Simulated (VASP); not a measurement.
Wanted: the native input for a VASP 6.6.1 run.

| Property | Result |
| --- | --- |
| Task | relaxation of cell and atoms |
| Functional | PBEsol |
| Potentials or basis | VASP PAW PBE potentials, release 64 (Cd, Te) |
| Cutoff | 600 eV |
| k mesh | 6 × 6 × 4 |
| Occupations | fermi-dirac, width 0.02 eV |
| Spin | no spin polarisation |
| Dipole correction | no |
| Further INCAR settings | ALGO = Normal; EDIFF = 1e-06; IBRION = 2; EDIFFG = -0.005; NSW = 80; ISIF = 3 |

The structure of CdTe lies in POSCAR:

```
CdTe
1.0
    4.9396267885      0.0000000000      0.0000000000
   -2.4698133942      4.2778422840      0.0000000000
    0.0000000000      0.0000000000      6.6200830321
Cd Te
2 2
Direct
    0.3333333333      0.6666666667      0.2500000000
    0.6666666667      0.3333333333      0.7500000000
    0.6666666667      0.3333333333      0.2500000000
    0.3333333333      0.6666666667      0.7500000000
```

These files were run (other wordings do the same):

INCAR

```
ALGO = Normal ; EDIFF = 1E-6
EDIFFG = -0.005 ; ENCUT = 600
GGA = PS ; IBRION = 2
ISIF = 3 ; ISMEAR = -1
LASPH = True ; LCHARG = False
LREAL = False ; LWAVE = False
NELM = 60 ; NSW = 80
PREC = Accurate ; SIGMA = 0.02
```

KPOINTS

```
k-points
0
Gamma
  6 6 4
```

Potentials or basis: VASP PAW PBE potentials, release 64 (Cd, Te).

The run is started by

```console
$ cat potpaw_PBE.64/Cd/POTCAR potpaw_PBE.64/Te/POTCAR > POTCAR
$ mpirun -np 1 vasp_std > vasp.out
```

Results of the run:

The relaxed volume is 32.94 Å³/atom, the relaxed cell is a = 4.874 Å, b = 4.874 Å, c = 6.404 Å, α = 90.00°, β = 90.00°, γ = 120.00° and the space group after relaxing (to 0.1 Å) is P6_3/mmc (No. 194). The energy gained by relaxing is 14.0 meV/atom, the ionic steps are 10 and the pressure after relaxing is 0.0 GPa. The band gap on the k mesh is zero (bands 18 and 19 overlap by 0.20 eV).

Caveat: semilocal functionals underestimate gaps, and a narrow one can read as zero; the PAW data sets were made with another functional, which shifts forces and pressure a little; spin-orbit coupling is left out, which moves the levels of the heavy elements.

Wall time 13 min on 1 thread of Intel Xeon 8259CL, with other jobs on the host, peak memory 0.34 GiB.
